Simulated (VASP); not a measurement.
# Au (Fm-3m) in VASP: a series of runs

Au is run at these levels: LDA; tasks: single point, relaxation of cell and atoms.

All numbers are computed with VASP 6.6.1; they aren't measurements. Logs are shortened: lines on timing, memory, paths and dates and some standing lists are left out, and cuts for length are marked.

## (1) The cell of the first run

Symmetry: Fm-3m, No. 225, cubic system. Conventional cell: a = 3.966 Å, b = 3.966 Å, c = 3.966 Å, α = 90.00°, β = 90.00°, γ = 90.00°. Au (site symmetry m-3m) has 12 Au at 2.80 Å within 3.7 Å.

## (2) Single point, LDA (15.59 Å³/atom)

Contents of INCAR:

```
ALGO     = Normal         # electronic algorithm
EDIFF    = 1E-6           # SCF threshold, eV
ENCUT    = 500            # plane-wave cutoff, eV
GGA      = CA             # functional
GGA_COMPAT= False        
ISIF     = 2              # what is computed and relaxed
ISMEAR   = 0              # smearing method
LASPH    = True           # aspherical terms in the spheres
LCHARG   = True           # write CHGCAR
LELF     = True           # ELF
LREAL    = False          # projectors in reciprocal space
LVHAR    = True         
LWAVE    = False          # write WAVECAR
NBANDS   = 12             # bands
NELM     = 120            # most SCF steps
PREC     = Accurate       # precision mode
SIGMA    = 0.1            # smearing width, eV
```

Contents of KPOINTS:

```
k-points
0
Gamma
  18 18 18
```

Contents of POSCAR:

```
Au
1.0
    0.0000000000      1.9828185865      1.9828185865
    1.9828185865      0.0000000000      1.9828185865
    1.9828185865      1.9828185865      0.0000000000
Au
1
Direct
    0.0000000000      0.0000000000      0.0000000000
```

Potentials or basis: VASP PAW LDA potentials, release 64 (Au).

Launch:

```sh
$ cat potpaw_LDA.64/Au/POTCAR > POTCAR
$ mpirun -np 1 vasp_std > vasp.out
```

OUTCAR:

```text
EDIFF = 1E-6
   ENCUT = 500
   GGA = CA
   ISIF = 2
   ISMEAR = 0
   LASPH = True
   LREAL = False
   NELM = 120
   PREC = Accurate

 ion  position               nearest neighbor table
   1  0.000  0.000  0.000-

  LATTYP: Found a face centered cubic cell.
 ALAT       =     3.9656371730

  Lattice vectors:

 A1 = (   0.0000000000,   1.9828185865,   1.9828185865)
 A2 = (   1.9828185865,   0.0000000000,   1.9828185865)
 A3 = (   1.9828185865,   1.9828185865,   0.0000000000)

Analysis of symmetry for initial positions (statically):
=====================================================================
 Subroutine PRICEL returns:
 Original cell was already a primitive cell.

 Routine SETGRP: Setting up the symmetry group for a
 face centered cubic supercell.

 Subroutine GETGRP returns: Found 48 space group operations
 (whereof 48 operations were pure point group operations)
 out of a pool of 48 trial point group operations.

The static configuration has the point symmetry O_h .

Analysis of symmetry for dynamics (positions and initial velocities):
=====================================================================
 Subroutine PRICEL returns:
 Original cell was already a primitive cell.

 Routine SETGRP: Setting up the symmetry group for a
 face centered cubic supercell.

 Subroutine GETGRP returns: Found 48 space group operations
 (whereof 48 operations were pure point group operations)
 out of a pool of 48 trial point group operations.

The dynamic configuration has the point symmetry O_h .

 Subroutine INISYM returns: Found 48 space group operations
 (whereof 48 operations are pure point group operations),
 and found     1 'primitive' translations

----------------------------------------------------------------------------------------

                                     Primitive cell

  volume of cell :      15.5912

  direct lattice vectors                    reciprocal lattice vectors
     0.000000000  1.982818587  1.982818587    -0.252166287  0.252166287  0.252166287
     1.982818587  0.000000000  1.982818587     0.252166287 -0.252166287  0.252166287
     1.982818587  1.982818587  0.000000000     0.252166287  0.252166287 -0.252166287

  length of vectors
     2.804128937  2.804128937  2.804128937     0.436764820  0.436764820  0.436764820

  position of ions in fractional coordinates (direct lattice)
     0.000000000  0.000000000  0.000000000

  ion indices of the primitive-cell ions
   primitive index   ion index
                 1           1

----------------------------------------------------------------------------------------

 KPOINTS: k-points

Automatic generation of k-mesh.
 Grid dimensions read from file:
 generate k-points for:   18   18   18

 Generating k-lattice:

  Cartesian coordinates                     Fractional coordinates (reciprocal lattice)
    -0.014009238  0.014009238  0.014009238     0.055555556  0.000000000  0.000000000
     0.014009238 -0.014009238  0.014009238     0.000000000  0.055555556  0.000000000
     0.014009238  0.014009238 -0.014009238     0.000000000  0.000000000  0.055555556

  Length of vectors
     0.024264712  0.024264712  0.024264712

  Shift w.r.t. Gamma in fractional coordinates (k-lattice)
     0.000000000  0.000000000  0.000000000

 Subroutine IBZKPT returns following result:
 ===========================================

 Found    195 irreducible k-points:

 Following reciprocal coordinates:
            Coordinates               Weight
  0.000000  0.000000  0.000000      1.000000
  0.055556  0.000000  0.000000      8.000000
  0.111111  0.000000  0.000000      8.000000
  0.166667  0.000000  0.000000      8.000000
  0.222222  0.000000  0.000000      8.000000
  0.277778  0.000000  0.000000      8.000000
[... 16 lines left out ...]
 -0.277778  0.055556  0.000000     24.000000
 -0.222222  0.055556  0.000000     24.000000
 [... further k-points ...]
   k-points           NKPTS =    195   k-points in BZ     NKDIM =    195   number of bands    NBANDS=     12
   number of dos      NEDOS =    301   number of ions     NIONS =      1
   total plane-waves  NPLWV =   8000
   dimension x,y,z NGX =    20 NGY =   20 NGZ =   20
   dimension x,y,z NGXF=    40 NGYF=   40 NGZF=   40
   ions per type =               1
   NGX,Y,Z   is equivalent  to a cutoff of  11.86, 11.86, 11.86 a.u.
   NGXF,Y,Z  is equivalent  to a cutoff of  23.71, 23.71, 23.71 a.u.
 SYSTEM =  unknown system
   PREC   = accura    normal or accurate (medium, high low for compatibility)
   ISTART =      0    job   : 0-new  1-cont  2-samecut
   ICHARG =      2    charge: 1-file 2-atom 10-const
   ISPIN  =      1    spin polarized calculation?
   LNONCOLLINEAR =      F non collinear calculations
   LSORBIT =      F    spin-orbit coupling
   LASPH  =      T    aspherical Exc in radial PAW
   ENCUT  =  500.0 eV  36.75 Ry    6.06 a.u.   5.11  5.11  5.11*2*pi/ulx,y,z
   NELM   =    120;   NELMIN=  2; NELMDL= -5     # of ELM steps
   EDIFF  = 0.1E-05   stopping-criterion for ELM
   LREAL  =      F    real-space projection
   EDIFFG = 0.1E-04   stopping-criterion for IOM
   NSW    =      0    number of steps for IOM
   IBRION =     -1    ionic relax: 0-MD 1-quasi-New 2-CG
   NFREE  =      0    steps in history (QN), initial steepest desc. (CG)
   ISIF   =      2    stress and relaxation
   ISYM   =      2    0-nonsym 1-usesym 2-fastsym
   POTIM  = 0.5000    time-step for ionic-motion
   TEBEG  =    0.0;   TEEND  =   0.0 temperature during run
   PSTRESS=    0.0 pullay stress
   NELECT =      11.0000    total number of electrons
   NUPDOWN=      -1.0000    fix difference up-down
   EMIN   =  10.00;   EMAX   =-10.00  energy-range for DOS
   EFERMI =   0.00;   METHOD = LEGACY
   ISMEAR =     0;   SIGMA  =   0.10  broadening in eV -4-tet -1-fermi 0-gaus
   EFERMI_NEDOS =   21; number of points for ismear=-14 and -15
   IALGO  =     38    algorithm
   IMIX   =      4    mixing-type and parameters
     AMIX     =   0.40;   BMIX     =  1.00
     AMIX_MAG =   1.60;   BMIX_MAG =  1.00
  volume/ion in A,a.u.               =      15.59       105.21
  Fermi-wavevector in a.u.,A,eV,Ry     =   1.457402  2.754091 28.899061  2.124021
  Thomas-Fermi vector in A             =   2.574208
   LORBIT       =      0    0 simple, 1 ext, 2 COOP (PROOUT), +10 PAW based schemes
   GGA     = CA    functional components
   LHFCALC =     F    Hartree Fock is set to
   AEXX    =    0.0000 exact exchange contribution
   IVDW    =     0    specifies the selected vdW correction
   LEPSILON=     F    determine dielectric tensor
   LRPA    =     F    only Hartree local field effects (RPA)
 non-spin polarized calculation
 Gauss-broadening in eV      SIGMA  =   0.10
  energy-cutoff  :      500.00
  volume of cell :       15.59
 maximum number of plane-waves:       411
   NGX = 11   NGY = 11   NGZ = 11

 number of electron      11.0000003 magnetization

 Free energy of the ion-electron system (eV)
  ---------------------------------------------------
  ext. energy  EPLUGINS =         0.00000000
  ---------------------------------------------------
  free energy    TOTEN  =        -4.40010078 eV

  energy without entropy =       -4.39852926  energy(sigma->0) =       -4.39931502

 E-fermi :  10.8886     XC(G=0): -13.5030

 val. band max:       10.8609485207   @ k =   0.5000   0.3333   0.1667
 cond. band min:      10.9279937990   @ k =   0.5000   0.2778   0.1111
 fundamental gap:      0.0670452783
 Fermi energy:        10.8885573634

 k-point     1 :       0.0000    0.0000    0.0000
  band No.  band energies     occupation
      1      -0.0274      2.00000
      2       5.6456      2.00000
      3       5.6456      2.00000
      4       5.6456      2.00000
      5       7.4428      2.00000
      6       7.4428      2.00000
      7      25.1832      0.00000
      8      29.6567      0.00000
      9      29.6567      0.00000
     10      29.6567      0.00000
     11      34.9835      0.00000
     12      40.6533      0.00000

 k-point     2 :       0.0556    0.0000    0.0000
  band No.  band energies     occupation
      1       0.0900      2.00000
      2       5.6023      2.00000
      3       5.6889      2.00000
      4       5.6889      2.00000
      5       7.4214      2.00000
      6       7.4214      2.00000
      7      25.3428      0.00000
      8      28.9611      0.00000
      9      29.8165      0.00000
     10      29.8165      0.00000
     11      35.6613      0.00000
     12      39.1020      0.00000

 k-point     3 :       0.1111    0.0000    0.0000
  band No.  band energies     occupation
      1       0.4320      2.00000
      2       5.4924      2.00000
      3       5.8021      2.00000
      4       5.8021      2.00000
      5       7.3769      2.00000
      6       7.3769      2.00000
      7      25.7544      0.00000
      8      27.4873      0.00000
      9      30.2762      0.00000
     10      30.2762      0.00000
     11      35.7879      0.00000
     12      38.3918      0.00000

 k-point     4 :       0.1667    0.0000    0.0000
  band No.  band energies     occupation
      1       0.9622      2.00000
      2       5.3766      2.00000
      3       5.9292      2.00000
      4       5.9292      2.00000
      5       7.3719      2.00000
      6       7.3719      2.00000
      7      25.5358      0.00000
      8      26.4460      0.00000
      9      30.9645      0.00000
     10      30.9645      0.00000
     11      34.1722      0.00000
     12      36.6271      0.00000

 k-point     5 :       0.2222    0.0000    0.0000
  band No.  band energies     occupation
      1       1.5960      2.00000
      2       5.3679      2.00000
      3       5.9844      2.00000
      4       5.9844      2.00000
      5       7.4960      2.00000
      6       7.4960      2.00000
      7      23.6425      0.00000
      8      26.6059      0.00000
      9      31.6645      0.00000
     10      31.6645      0.00000
     11      33.2420      0.00000
     12      35.0447      0.00000
[... 228 lines left out ...]
      1       2.7385      2.00000
      2       5.6323      2.00000
      3       5.7327      2.00000
      4       7.4668      2.00000
      5       8.4466      2.00000
      6       9.2756      2.00000
      7      16.4887      0.00000
      8      25.1056      0.00000
      9      28.2692      0.00000
     10      29.5799      0.00000
     11      35.8579      0.00000
     12      36.8011      0.00000

 k-point    22 :      -0.3333    0.0556    0.0000
  band No.  band energies     occupation
      1       2.6706      2.00000
      2       5.7425      2.00000
      3       5.8349      2.00000
      4       6.5082      2.00000
      5       8.0550      2.00000
      6       8.7247      2.00000
      7      18.5951      0.00000
      8      25.5729      0.00000
      9      28.8757      0.00000
     10      30.8672      0.00000
     11      34.4504      0.00000
     12      35.9125      0.00000

 k-point    23 :      -0.2778    0.0556    0.0000
  band No.  band energies     occupation
      1       2.4159      2.00000
      2       5.6572      2.00000
      3       5.9276      2.00000
      4       5.9572      2.00000
      5       7.6434      2.00000
      6       8.2676      2.00000
      7      20.8277      0.00000
      8      26.1549      0.00000
      9      29.6635      0.00000
     10      32.4686      0.00000
     11      33.0266      0.00000
     12      34.7600      0.00000

 k-point    24 :      -0.2222    0.0556    0.0000
  band No.  band energies     occupation
      1       1.9034      2.00000
      2       5.3117      2.00000
      3       5.9965      2.00000
      4       6.0435      2.00000
      5       7.3127      2.00000
      6       7.8831      2.00000
      7      23.0100      0.00000
      8      26.6032      0.00000
      9      30.2611      0.00000
     10      32.2236      0.00000
     11      33.2113      0.00000
     12      34.6480      0.00000

 [... further k-points ...]

------------------------ aborting loop because EDIFF is reached ----------------------------------------

  FORCE on cell =-STRESS in cart. coord.  units (eV):
  Direction    XX          YY          ZZ          XY          YZ          ZX
  --------------------------------------------------------------------------------------
  -------------------------------------------------------------------------------------
  Total        1.4595521      1.4595521      1.4595521      0.0000000      0.0000000      0.0000000
  in kB      149.9861820    149.9861820    149.9861820      0.0000000      0.0000000      0.0000000
  external PRESSURE =     149.9861820 kB  Pullay stress =       0.0000000 kB

 VOLUME and BASIS-vectors are now :
 -----------------------------------------------------------------------------
  energy-cutoff  :      500.00
  volume of cell :       15.59
      direct lattice vectors                 reciprocal lattice vectors
     0.000000000  1.982818587  1.982818587    -0.252166287  0.252166287  0.252166287
     1.982818587  0.000000000  1.982818587     0.252166287 -0.252166287  0.252166287
     1.982818587  1.982818587  0.000000000     0.252166287  0.252166287 -0.252166287

 POSITION                                       TOTAL-FORCE (eV/Angst)
 -----------------------------------------------------------------------------------
      0.00000      0.00000      0.00000        -0.000000     -0.000000      0.000000
 -----------------------------------------------------------------------------------
    total drift:                                0.000000      0.000000      0.000000

  FREE ENERGIE OF THE ION-ELECTRON SYSTEM (eV)
  ---------------------------------------------------
  free  energy   TOTEN  =        -4.4001007787 eV

  energy  without entropy=       -4.3985292603  energy(sigma->0) =       -4.39931502
```

Run time: 23 s. Hardware: 1 thread of Intel Xeon (Emerald Rapids), shared host; peak memory 0.14 GiB.

Results:

- Free energy: -4.4001 eV
- Pressure: 15.0 GPa
- Band gap on the k mesh: zero (an odd number of electrons rules out a gap without spin polarisation)

Caveat: the cell stands under pressure; spin-orbit coupling is left out, which moves the levels of the heavy elements.

## (3) Single point, LDA (17.58 Å³/atom)

This run uses another cell than the first one, of 17.58 Å³/atom.

Contents of INCAR:

```
SYSTEM = Au
PREC = Accurate
ENCUT = 500
EDIFF = 1E-6
ISMEAR = 0
SIGMA = 0.1
LREAL = .FALSE.
LASPH = .TRUE.
NELM = 120
ALGO = Normal
ISIF = 2
LWAVE = .FALSE.
LCHARG = .FALSE.
NBANDS = 12
GGA_COMPAT = .FALSE.
```

Contents of KPOINTS:

```
Automatic mesh
0
G
  18 18 18
  0 0 0
```

Contents of POSCAR:

```
Au
1.0
    0.0000000000      2.0638382245      2.0638382245
    2.0638382245      0.0000000000      2.0638382245
    2.0638382245      2.0638382245      0.0000000000
Au
1
Direct
    0.0000000000      0.0000000000      0.0000000000
```

Potentials or basis: VASP PAW LDA potentials, release 64 (Au).

Launch:

```sh
$ cat potpaw_LDA.64/Au/POTCAR > POTCAR
$ mpirun -np 1 vasp_std > vasp.out
```

OUTCAR:

```text
SYSTEM = Au
   PREC = Accurate
   ENCUT = 500
   EDIFF = 1E-6
   ISMEAR = 0
   LREAL = .FALSE.
   LASPH = .TRUE.
   NELM = 120
   ISIF = 2

 ion  position               nearest neighbor table
   1  0.000  0.000  0.000-

  LATTYP: Found a face centered cubic cell.
 ALAT       =     4.1276764490

  Lattice vectors:

 A1 = (   0.0000000000,   2.0638382245,   2.0638382245)
 A2 = (   2.0638382245,   0.0000000000,   2.0638382245)
 A3 = (   2.0638382245,   2.0638382245,   0.0000000000)
[... 538 lines left out ...]
     11      29.7229      0.00000
     12      31.2407      0.00000

 [... further k-points ...]

------------------------ aborting loop because EDIFF is reached ----------------------------------------

  FORCE on cell =-STRESS in cart. coord.  units (eV):
  Direction    XX          YY          ZZ          XY          YZ          ZX
  --------------------------------------------------------------------------------------
  -------------------------------------------------------------------------------------
  Total       -1.0056111     -1.0056111     -1.0056111      0.0000000      0.0000000      0.0000000
  in kB      -91.6397084    -91.6397084    -91.6397084      0.0000000      0.0000000      0.0000000
  external PRESSURE =     -91.6397084 kB  Pullay stress =       0.0000000 kB

 VOLUME and BASIS-vectors are now :
 -----------------------------------------------------------------------------
  energy-cutoff  :      500.00
  volume of cell :       17.58
      direct lattice vectors                 reciprocal lattice vectors
     0.000000000  2.063838224  2.063838224    -0.242267051  0.242267051  0.242267051
     2.063838224  0.000000000  2.063838224     0.242267051 -0.242267051  0.242267051
     2.063838224  2.063838224  0.000000000     0.242267051  0.242267051 -0.242267051

 POSITION                                       TOTAL-FORCE (eV/Angst)
 -----------------------------------------------------------------------------------
      0.00000      0.00000      0.00000         0.000000      0.000000      0.000000
 -----------------------------------------------------------------------------------
    total drift:                               -0.000000      0.000000      0.000000

  FREE ENERGIE OF THE ION-ELECTRON SYSTEM (eV)
  ---------------------------------------------------
  free  energy   TOTEN  =        -4.4179727220 eV

  energy  without entropy=       -4.4166384771  energy(sigma->0) =       -4.41730560
```

OSZICAR:

```text
N       E                     dE             d eps       ncg     rms          rms(c)
DAV:   1     0.465493121775E+02    0.46549E+02   -0.54344E+03  4944   0.786E+02
DAV:   2    -0.409606456024E+01   -0.50645E+02   -0.48066E+02  5492   0.182E+02
DAV:   3    -0.474326216138E+01   -0.64720E+00   -0.64669E+00  5656   0.200E+01
DAV:   4    -0.474546429951E+01   -0.22021E-02   -0.22020E-02  5620   0.135E+00
DAV:   5    -0.474548055344E+01   -0.16254E-04   -0.16253E-04  5784   0.110E-01    0.874E+00
DAV:   6    -0.444063264635E+01    0.30485E+00   -0.88179E-01  5008   0.736E+00    0.551E+00
DAV:   7    -0.442116439603E+01    0.19468E-01   -0.54105E-02  5588   0.180E+00    0.277E+00
DAV:   8    -0.441797540436E+01    0.31890E-02   -0.12994E-03  5304   0.364E-01    0.248E-01
DAV:   9    -0.441797250969E+01    0.28947E-05   -0.72772E-06  5576   0.226E-02    0.155E-02
DAV:  10    -0.441797272198E+01   -0.21229E-06   -0.97382E-07  4784   0.722E-03
   1 F= -.44179727E+01 E0= -.44173056E+01  d E =-.133424E-02
```

It took 32 s on 1 thread of Intel Xeon 8481C, shared host; peak memory 0.16 GiB.

What came out:

- Free energy: -4.4180 eV
- Pressure: -9.2 GPa
- Band gap on the k mesh: zero (an odd number of electrons rules out a gap without spin polarisation)

Levels at points of the mesh, in eV from the Fermi level:
| k point | band 3 | band 4 | band 5 | band 6 | band 7 | band 8 | band 9 | band 10 |
| --- | --- | --- | --- | --- | --- | --- | --- | --- |
| (0.00, 0.00, 0.00) | -4.49 | -4.49 | -3.04 | -3.04 | 14.58 | 18.35 | 18.35 | 18.35 |
| (0.50, 0.00, 0.00) | -4.52 | -1.89 | -1.89 | -0.81 | 2.93 | 14.03 | 16.83 | 16.83 |
| (0.50, 0.50, 0.00) | -1.93 | -1.59 | -1.59 | 1.10 | 5.54 | 9.88 | 9.88 | 16.96 |

Caveat: the cell stands under tension; spin-orbit coupling is left out, which moves the levels of the heavy elements.

(Part 1 of 2 ends here.)

The gap in the log of VASP goes by the Fermi energy; the results here count the filled bands.